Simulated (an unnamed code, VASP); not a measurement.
Ti: VASP beside the unnamed code

```
CELL_PARAMETERS angstrom
5.10890 0.00000 0.00000
0.00000 5.10890 0.00000
0.00000 0.00000 5.10890
ATOMIC_POSITIONS crystal
Ti 0.50000 0.50000 0.50000
Ti 0.00000 0.00000 0.00000
Ti 0.25000 0.00000 0.50000
Ti 0.50000 0.25000 0.00000
Ti 0.50000 0.75000 0.00000
Ti 0.75000 0.00000 0.50000
Ti 0.00000 0.50000 0.75000
Ti 0.00000 0.50000 0.25000
```

Alike in both runs: functional PBEsol; k mesh 8 × 8 × 8; occupations gaussian, width 0.1 eV; no spin polarisation.

The unnamed code relaxed the structure, and its values are those at the end. VASP's run is a single point on that final structure, the one shown.

|  | VASP | unnamed code |
| --- | --- | --- |
| version | VASP 6.6.1 | unnamed code |
| potentials or method | VASP PAW PBE potentials, release 64 (Ti_sv) | scalar-relativistic, plane waves, PAW |
| plane-wave cutoff (eV) | 550 | 420 |
| valence electrons in the cell | 96 | 96 |

```tsv
	VASP	unnamed code	unnamed code less VASP
gap on the k mesh at the Fermi level (eV)	none	none	-
pressure (GPa)	-0.3	0.0	+0.25
```

VASP's potentials were made for PBE, not for PBEsol. A gap of «none» marks a metal or a gap that the smearing closes.
